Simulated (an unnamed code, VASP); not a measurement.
# One calculation of GaSb, two programs

POSCAR

```
GaSb
1.0
    0.0000000000      3.0590000000      3.0590000000
    3.0590000000      0.0000000000      3.0590000000
    3.0590000000      3.0590000000      0.0000000000
Sb Ga
1 1
Direct
    0.7500000000      0.7500000000      0.7500000000
    0.0000000000      0.0000000000      0.0000000000
```

File INCAR.step1:

```
SYSTEM = GaSb
ALGO = Normal
EDIFF = 1E-5
ENCUT = 520
GGA = PE
ISIF = 2
ISMEAR = -1
LASPH = .TRUE.
LCHARG = .FALSE.
LREAL = .FALSE.
LWAVE = .TRUE.
NBANDS = 16
NELM = 80
PREC = Accurate
SIGMA = 0.05
```

The input INCAR.step2:

```
SYSTEM = GaSb
AEXX = 0.25
ALGO = Normal
EDIFF = 1E-6
ENCUT = 520
GGA = PE
ISIF = 2
ISMEAR = -1
ISTART = 1
LASPH = .TRUE.
LCHARG = .FALSE.
LHFCALC = .TRUE.
LREAL = .FALSE.
LWAVE = .FALSE.
NBANDS = 16
NELM = 80
PREC = Accurate
PRECFOCK = Normal
SIGMA = 0.05
```

KPOINTS

```
k-points
0
G
  6 6 6
  0 0 0
```

Contents of input.yaml:

```yaml
crystal:
  lattice:
    - [0.0, 3.059, 3.059]
    - [3.059, 0.0, 3.059]
    - [3.059, 3.059, 0.0]
  atoms:
    - { symbol: Sb, position: [0.75, 0.75, 0.75] }
    - { symbol: Ga, position: [0.0, 0.0, 0.0] }
kpoints:
  mp_grid: { grid: [6, 6, 6] }
scf:
  occupations: { method: fermi_dirac, width: 0.05 }
hamiltonian:
  xc: pbe0
  pseudopotentials: { kind: all_electron, datasets: crystal }
output:
  forces: true
  stress: true
```

Alike in both runs: task single point; functional PBE0; k mesh 6 × 6 × 6; occupations fermi-dirac, width 0.05 eV; no spin polarisation.

```csv
,VASP,unnamed code
version,VASP 6.6.1,unnamed code
potentials or method,"VASP PAW PBE potentials, release 64 (Sb, Ga_d), cutoff 520 eV",all-electron PAW datasets made for the crystal
```

|  | VASP | unnamed code | unnamed code less VASP |
| --- | --- | --- | --- |
| gap on the k mesh at the Fermi level (eV) | 1.45 | 1.40 | -0.045 |
| least direct gap on the mesh (eV) | 1.45 | 1.40 | -0.045 |
| pressure (GPa) | -0.2 | 0.4 | +0.57 |

The unnamed code ran all-electron here, and VASP with PAW potentials.

Spin-orbit coupling is off throughout.

Cost of the runs:

|  | VASP | unnamed code |
| --- | --- | --- |
| wall time | not given | 155 s |
| run on | 1 core | 2 threads |
| processor | virtual AMD Turin | Arm Neoverse V2 |
| launch command | `mpirun -np 1 vasp_std > vasp.out` | `dft run input.yaml --threads 2 --pin off --max-ram 8192MiB --backend cpu --events-out ev --progress --plain --runs-dir out` |

Each time is that of a single run on a shared host, so it is rough. A run may also have computed things that aren't shown. The unnamed code was a development build. These times show the scale of the cost.
